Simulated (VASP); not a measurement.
# SnSe2 (P-3m1) in VASP: single point with PBEsol

Aim: the single point of SnSe2 with PBEsol.

Program: VASP 6.6.1. These are calculated values, not measurements. Logs are shortened: lines on timing, memory, paths and dates and some standing lists are left out, and cuts for length are marked.

### Step 1. The cell of the first run

The structure is trigonal, space group P-3m1 (No. 164). The conventional cell has a = 3.811 Å, b = 3.811 Å, c = 6.137 Å, α = 90.00°, β = 90.00°, γ = 120.00°. Sn (site symmetry -3m) has 6 Se at 2.68 Å within 3.5 Å. Within 3.5 Å of Se (site symmetry 3m) lie 3 Sn at 2.68 Å.

### Step 2. Single point, PBEsol

INCAR

```
PREC = Accurate
ENCUT = 500
EDIFF = 1E-6
ISMEAR = 1
SIGMA = 0.1
LREAL = False
LASPH = True
NELM = 120
ALGO = Normal
ISIF = 2
LWAVE = False
LCHARG = False
GGA = PS
NBANDS = 20
GGA_COMPAT = False
```

KPOINTS

```
Automatic mesh
0
Gamma
  12 12 6
```

POSCAR

```
SnSe2
1.0
    3.8109987816      0.0000000000      0.0000000000
   -1.9054993908      3.3004217586      0.0000000000
    0.0000000000      0.0000000000      6.1370000000
Sn Se
1 2
Direct
    0.0000000000      0.0000000000      0.0000000000
    0.3333333333      0.6666666667      0.2500000000
    0.6666666667      0.3333333333      0.7500000000
```

Potentials or basis: VASP PAW PBE potentials, release 64 (Sn_d, Se).

Started as:

```bash
> cat potpaw_PBE.64/Sn_d/POTCAR potpaw_PBE.64/Se/POTCAR > POTCAR
> mpirun -np 1 vasp_std > vasp.out
```

OUTCAR:

```text
PREC = Accurate
   ENCUT = 500
   EDIFF = 1E-6
   ISMEAR = 1
   LREAL = False
   LASPH = True
   NELM = 120
   ISIF = 2
   GGA = PS

 ion  position               nearest neighbor table
   1  0.000  0.000  0.000-   2 2.68   3 2.68   2 2.68   3 2.68   3 2.68   2 2.68
   2  0.333  0.667  0.250-   1 2.68   1 2.68   1 2.68
   3  0.667  0.333  0.750-   1 2.68   1 2.68   1 2.68

  LATTYP: Found a hexagonal cell.
 ALAT       =     3.8109987816
 C/A-ratio  =     1.6103390087

  Lattice vectors:

 A1 = (   3.8109987816,   0.0000000000,   0.0000000000)
 A2 = (  -1.9054993908,   3.3004217586,   0.0000000000)
 A3 = (   0.0000000000,   0.0000000000,   6.1370000000)

Analysis of symmetry for initial positions (statically):
=====================================================================
 Subroutine PRICEL returns:
 Original cell was already a primitive cell.

 Routine SETGRP: Setting up the symmetry group for a
 hexagonal supercell.

 Subroutine GETGRP returns: Found 12 space group operations
 (whereof 12 operations were pure point group operations)
 out of a pool of 24 trial point group operations.

The static configuration has the point symmetry D_3d.

Analysis of symmetry for dynamics (positions and initial velocities):
=====================================================================
 Subroutine PRICEL returns:
 Original cell was already a primitive cell.

 Routine SETGRP: Setting up the symmetry group for a
 hexagonal supercell.

 Subroutine GETGRP returns: Found 12 space group operations
 (whereof 12 operations were pure point group operations)
 out of a pool of 24 trial point group operations.

The dynamic configuration has the point symmetry D_3d.

 Subroutine INISYM returns: Found 12 space group operations
 (whereof 12 operations are pure point group operations),
 and found     1 'primitive' translations

----------------------------------------------------------------------------------------

                                     Primitive cell

  volume of cell :      77.1906

  direct lattice vectors                    reciprocal lattice vectors
     3.810998782  0.000000000  0.000000000     0.262398405  0.151495789  0.000000000
    -1.905499391  3.300421759  0.000000000     0.000000000  0.302991579  0.000000000
     0.000000000  0.000000000  6.137000000     0.000000000  0.000000000  0.162946065

  length of vectors
     3.810998782  3.810998782  6.137000000     0.302991579  0.302991579  0.162946065

  position of ions in fractional coordinates (direct lattice)
     0.000000000  0.000000000  0.000000000
     0.333333333  0.666666667  0.250000000
     0.666666667  0.333333333  0.750000000

  ion indices of the primitive-cell ions
   primitive index   ion index
                 1           1
                 2           2
                 3           3

----------------------------------------------------------------------------------------

 KPOINTS: Automatic mesh

Automatic generation of k-mesh.
 Grid dimensions read from file:
 generate k-points for:   12   12    6

 Generating k-lattice:

  Cartesian coordinates                     Fractional coordinates (reciprocal lattice)
     0.021866534  0.012624649  0.000000000     0.083333333 -0.000000000  0.000000000
     0.000000000  0.025249298  0.000000000     0.000000000  0.083333333  0.000000000
     0.000000000  0.000000000  0.027157677     0.000000000  0.000000000  0.166666667

  Length of vectors
     0.025249298  0.025249298  0.027157677

  Shift w.r.t. Gamma in fractional coordinates (k-lattice)
     0.000000000  0.000000000  0.000000000

 Subroutine IBZKPT returns following result:
 ===========================================

 Found    100 irreducible k-points:

 Following reciprocal coordinates:
            Coordinates               Weight
  0.000000  0.000000  0.000000      1.000000
  0.083333  0.000000  0.000000      6.000000
  0.166667  0.000000  0.000000      6.000000
  0.250000 -0.000000  0.000000      6.000000
  0.333333 -0.000000  0.000000      6.000000
  0.416667 -0.000000  0.000000      6.000000
[... 16 lines left out ...]
  0.166667  0.000000  0.166667      6.000000
  0.000000  0.166667  0.166667      6.000000
 [... further k-points ...]
   k-points           NKPTS =    100   k-points in BZ     NKDIM =    100   number of bands    NBANDS=     20
   number of dos      NEDOS =    301   number of ions     NIONS =      3
   total plane-waves  NPLWV =  37632
   dimension x,y,z NGX =    28 NGY =   28 NGZ =   48
   dimension x,y,z NGXF=    56 NGYF=   56 NGZF=   96
   ions per type =               1   2
   NGX,Y,Z   is equivalent  to a cutoff of  12.21, 12.21, 13.00 a.u.
   NGXF,Y,Z  is equivalent  to a cutoff of  24.43, 24.43, 26.01 a.u.
 SYSTEM =  unknown system
   PREC   = accura    normal or accurate (medium, high low for compatibility)
   ISTART =      0    job   : 0-new  1-cont  2-samecut
   ICHARG =      2    charge: 1-file 2-atom 10-const
   ISPIN  =      1    spin polarized calculation?
   LNONCOLLINEAR =      F non collinear calculations
   LSORBIT =      F    spin-orbit coupling
   LASPH  =      T    aspherical Exc in radial PAW
   ENCUT  =  500.0 eV  36.75 Ry    6.06 a.u.   6.95  6.95 11.19*2*pi/ulx,y,z
   NELM   =    120;   NELMIN=  2; NELMDL= -5     # of ELM steps
   EDIFF  = 0.1E-05   stopping-criterion for ELM
   LREAL  =      F    real-space projection
   EDIFFG = 0.1E-04   stopping-criterion for IOM
   NSW    =      0    number of steps for IOM
   IBRION =     -1    ionic relax: 0-MD 1-quasi-New 2-CG
   NFREE  =      0    steps in history (QN), initial steepest desc. (CG)
   ISIF   =      2    stress and relaxation
   ISYM   =      2    0-nonsym 1-usesym 2-fastsym
   POTIM  = 0.5000    time-step for ionic-motion
   TEBEG  =    0.0;   TEEND  =   0.0 temperature during run
   PSTRESS=    0.0 pullay stress
   NELECT =      26.0000    total number of electrons
   NUPDOWN=      -1.0000    fix difference up-down
   EMIN   =  10.00;   EMAX   =-10.00  energy-range for DOS
   EFERMI =   0.00;   METHOD = LEGACY
   ISMEAR =     1;   SIGMA  =   0.10  broadening in eV -4-tet -1-fermi 0-gaus
   EFERMI_NEDOS =   21; number of points for ismear=-14 and -15
   IALGO  =     38    algorithm
   IMIX   =      4    mixing-type and parameters
     AMIX     =   0.40;   BMIX     =  1.00
     AMIX_MAG =   1.60;   BMIX_MAG =  1.00
  volume/ion in A,a.u.               =      25.73       173.64
  Fermi-wavevector in a.u.,A,eV,Ry     =   1.139054  2.152501 17.652812  1.297445
  Thomas-Fermi vector in A             =   2.275758
   LORBIT       =      0    0 simple, 1 ext, 2 COOP (PROOUT), +10 PAW based schemes
   GGA     = PS    functional components
   LHFCALC =     F    Hartree Fock is set to
   AEXX    =    0.0000 exact exchange contribution
   IVDW    =     0    specifies the selected vdW correction
   LEPSILON=     F    determine dielectric tensor
   LRPA    =     F    only Hartree local field effects (RPA)
 non-spin polarized calculation
 Methfessel and Paxton  Order N= 1 SIGMA  =   0.10
  energy-cutoff  :      500.00
  volume of cell :       77.19
 maximum number of plane-waves:      1977
   NGX = 13   NGY = 13   NGZ = 23

 number of electron      26.0000006 magnetization

 Free energy of the ion-electron system (eV)
  ---------------------------------------------------
  ext. energy  EPLUGINS =         0.00000000
  ---------------------------------------------------
  free energy    TOTEN  =       -12.95222283 eV

  energy without entropy =      -12.95262859  energy(sigma->0) =      -12.95235808

 E-fermi :   4.1472     XC(G=0):  -9.6432

 val. band max:        4.0990357912   @ k =   0.0833   0.0833   0.0000
 cond. band min:       4.7270185322   @ k =   0.0000   0.4167   0.3333
 fundamental gap:      0.6279827410
 Fermi energy:         4.1471790468

 k-point     1 :       0.0000    0.0000    0.0000
  band No.  band energies     occupation
      1     -17.1056      2.00000
      2     -17.1056      2.00000
      3     -17.0663      2.00000
      4     -17.0508      2.00000
      5     -17.0508      2.00000
      6      -9.9567      2.00000
[... 12 lines left out ...]
     19      12.9560      0.00000
     20      12.9560      0.00000

 k-point     2 :       0.0833    0.0000    0.0000
  band No.  band energies     occupation
      1     -17.1092      2.00000
      2     -17.1031      2.00000
      3     -17.0642      2.00000
      4     -17.0525      2.00000
      5     -17.0504      2.00000
      6      -9.8865      2.00000
[... 12 lines left out ...]
     19      12.3681      0.00000
     20      13.0435      0.00000

 k-point     3 :       0.1667    0.0000    0.0000
  band No.  band energies     occupation
      1     -17.1198      2.00000
      2     -17.0969      2.00000
      3     -17.0605      2.00000
      4     -17.0543      2.00000
      5     -17.0483      2.00000
      6      -9.6800      2.00000
[... 12 lines left out ...]
     19      12.2123      0.00000
     20      13.2134      0.00000

 k-point     4 :       0.2500   -0.0000    0.0000
  band No.  band energies     occupation
      1     -17.1352      2.00000
      2     -17.0906      2.00000
      3     -17.0645      2.00000
      4     -17.0467      2.00000
      5     -17.0432      2.00000
      6      -9.3522      2.00000
[... 12 lines left out ...]
     19      12.1420      0.00000
     20      13.5591      0.00000

 k-point     5 :       0.3333   -0.0000    0.0000
  band No.  band energies     occupation
      1     -17.1513      2.00000
      2     -17.0870      2.00000
      3     -17.0696      2.00000
      4     -17.0374      2.00000
      5     -17.0354      2.00000
      6      -8.9377      2.00000
[... 12 lines left out ...]
     19      12.8840      0.00000
     20      13.7438      0.00000

 k-point     6 :       0.4167   -0.0000    0.0000
  band No.  band energies     occupation
      1     -17.1632      2.00000
      2     -17.0857      2.00000
      3     -17.0732      2.00000
      4     -17.0305      2.00000
      5     -17.0282      2.00000
      6      -8.5141      2.00000
[... 12 lines left out ...]
     19      13.6190      0.00000
     20      14.3275      0.00000

 k-point     7 :       0.5000   -0.0000    0.0000
  band No.  band energies     occupation
      1     -17.1676      2.00000
      2     -17.0855      2.00000
      3     -17.0745      2.00000
      4     -17.0279      2.00000
      5     -17.0254      2.00000
      6      -8.2858      2.00000
[... 12 lines left out ...]
     19      13.9253      0.00000
     20      14.6249      0.00000
[... 277 lines left out ...]
 k-point    20 :       0.0000    0.0000    0.1667
  band No.  band energies     occupation
      1     -17.1057      2.00000
      2     -17.1056      2.00000
      3     -17.0662      2.00000
      4     -17.0509      2.00000
      5     -17.0509      2.00000
      6      -9.9184      2.00000
[... 12 lines left out ...]
     19      12.7736      0.00000
     20      12.7797      0.00000

 k-point    21 :       0.0833    0.0000    0.1667
  band No.  band energies     occupation
      1     -17.1092      2.00000
      2     -17.1031      2.00000
      3     -17.0642      2.00000
      4     -17.0525      2.00000
      5     -17.0504      2.00000
      6      -9.8484      2.00000
[... 12 lines left out ...]
     19      12.3692      0.00000
     20      13.0419      0.00000

 k-point    22 :       0.0000    0.0833    0.1667
  band No.  band energies     occupation
      1     -17.1092      2.00000
      2     -17.1031      2.00000
      3     -17.0642      2.00000
      4     -17.0525      2.00000
      5     -17.0504      2.00000
      6      -9.8484      2.00000
[... 12 lines left out ...]
     19      12.2640      0.00000
     20      12.7604      0.00000

 k-point    23 :       0.1667    0.0000    0.1667
  band No.  band energies     occupation
      1     -17.1198      2.00000
      2     -17.0969      2.00000
      3     -17.0605      2.00000
      4     -17.0543      2.00000
      5     -17.0483      2.00000
      6      -9.6428      2.00000
[... 12 lines left out ...]
     19      12.5244      0.00000
     20      12.9055      0.00000

 k-point    24 :       0.0000    0.1667    0.1667
  band No.  band energies     occupation
      1     -17.1198      2.00000
      2     -17.0969      2.00000
      3     -17.0605      2.00000
      4     -17.0543      2.00000
      5     -17.0483      2.00000
      6      -9.6425      2.00000
[... 12 lines left out ...]
     19      12.0164      0.00000
     20      12.9314      0.00000

 [... further k-points ...]

------------------------ aborting loop because EDIFF is reached ----------------------------------------

  FORCE on cell =-STRESS in cart. coord.  units (eV):
  Direction    XX          YY          ZZ          XY          YZ          ZX
  --------------------------------------------------------------------------------------
  -------------------------------------------------------------------------------------
  Total        0.8739413      0.8739413      1.6781591      0.0000000      0.0000000      0.0000000
  in kB       18.1396317     18.1396317     34.8320751      0.0000000      0.0000000      0.0000000
  external PRESSURE =      23.7037795 kB  Pullay stress =       0.0000000 kB

 VOLUME and BASIS-vectors are now :
 -----------------------------------------------------------------------------
  energy-cutoff  :      500.00
  volume of cell :       77.19
      direct lattice vectors                 reciprocal lattice vectors
     3.810998782  0.000000000  0.000000000     0.262398405  0.151495789  0.000000000
    -1.905499391  3.300421759  0.000000000     0.000000000  0.302991579  0.000000000
     0.000000000  0.000000000  6.137000000     0.000000000  0.000000000  0.162946065

 POSITION                                       TOTAL-FORCE (eV/Angst)
 -----------------------------------------------------------------------------------
      0.00000      0.00000      0.00000        -0.000000      0.000000      0.000000
     -0.00000      2.20028      1.53425        -0.000000     -0.000000      0.557760
      1.90550      1.10014      4.60275         0.000000      0.000000     -0.557760
 -----------------------------------------------------------------------------------
    total drift:                               -0.000000     -0.000000     -0.000000

  FREE ENERGIE OF THE ION-ELECTRON SYSTEM (eV)
  ---------------------------------------------------
  free  energy   TOTEN  =       -12.9522228263 eV

  energy  without entropy=      -12.9526285930  energy(sigma->0) =      -12.95235808
```

It took 2.6 min on 1 thread of Intel Xeon 8481C, shared host; peak memory 0.28 GiB.

Results:

| Item | Value |
| --- | --- |
| Free energy | -12.9522 eV |
| Pressure | 2.4 GPa |
| Largest force | 0.558 eV/Å |
| Band gap on the k mesh | 0.63 eV (least direct gap 1.00 eV) |

Forces on the atoms (eV/Å):
```
Sn   0.000  0.000  0.000
Se   0.000  0.000  0.558
Se   0.000  0.000 -0.558
```

Caveat: semilocal functionals underestimate gaps, and a narrow one can read as zero; the PAW data sets were made with another functional, which shifts forces and pressure a little; spin-orbit coupling is left out, which moves the levels of the heavy elements; this functional lacks dispersion, which binds layers or chains, so the pressure and a relaxed spacing across them are unreliable. A k mesh can miss the band edges.
